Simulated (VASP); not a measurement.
Mn:

```
Mn
1.0
     4.54677    0.00000    0.00000
     0.00000    4.54677    0.00000
     0.00000    0.00000    4.54677
Mn
8
Direct
  0.00000 0.00000 0.00000
  0.50000 0.50000 0.50000
  0.25000 0.00000 0.50000
  0.75000 0.00000 0.50000
  0.50000 0.25000 0.00000
  0.50000 0.75000 0.00000
  0.00000 0.50000 0.25000
  0.00000 0.50000 0.75000
```

```yaml
Program: VASP 6.6.1
Task: relaxation of cell and atoms
Functional: PBE
Potentials_or_basis: VASP PAW PBE potentials, release 64 (Mn_pv)
Cutoff: 600 eV
k_mesh: 6 × 6 × 6
Occupations: fermi-dirac, width 0.1 eV
Spin: no spin polarisation
```

At the start: pressure -19.3 GPa; volume 11.75 Å³/atom.

Q: Where does the relaxation end?

A: Over 7 steps the energy falls by 62.4 meV/atom and the volume is 10.80 Å³/atom (-8.1 %); space group Pm-3n (No. 223, to 0.1 Å) before and after.

The path:
| step | energy change (eV) | largest force (eV/Å) | pressure (GPa) | volume (Å³) |
| --- | --- | --- | --- | --- |
| 1 | 0.0000 | 0.0000 | -19.34 | 94.00 |
| 2 | 0.8670 | 0.0000 | 47.47 | 75.99 |
| 3 | -0.4987 | 0.0000 | -0.82 | 86.62 |
| 4 | -0.4993 | 0.0000 | -0.16 | 86.41 |
| 5 | -0.4992 | 0.0000 | 0.32 | 86.26 |
| 6 | -0.4992 | 0.0000 | -0.41 | 86.50 |
| 7 | -0.4993 | 0.0000 | 0.00 | 86.36 |

Final structure:
```
Mn
1.0
     4.42018    0.00000    0.00000
     0.00000    4.42018    0.00000
     0.00000    0.00000    4.42018
Mn
8
Direct
  0.00000 0.00000 0.00000
  0.50000 0.50000 0.50000
  0.25000 0.00000 0.50000
  0.75000 0.00000 0.50000
  0.50000 0.25000 0.00000
  0.50000 0.75000 0.00000
  0.00000 0.50000 0.25000
  0.00000 0.50000 0.75000
```

Caveat: the run has no spin polarisation.

Run time: the PBE cell relaxation behind this (8 atoms in its input) took 24 min of wall time on one MPI rank of AMD EPYC 7R13. Command: `mpirun -np 1 vasp_std > vasp.out`. The host was shared, so the time is rough.
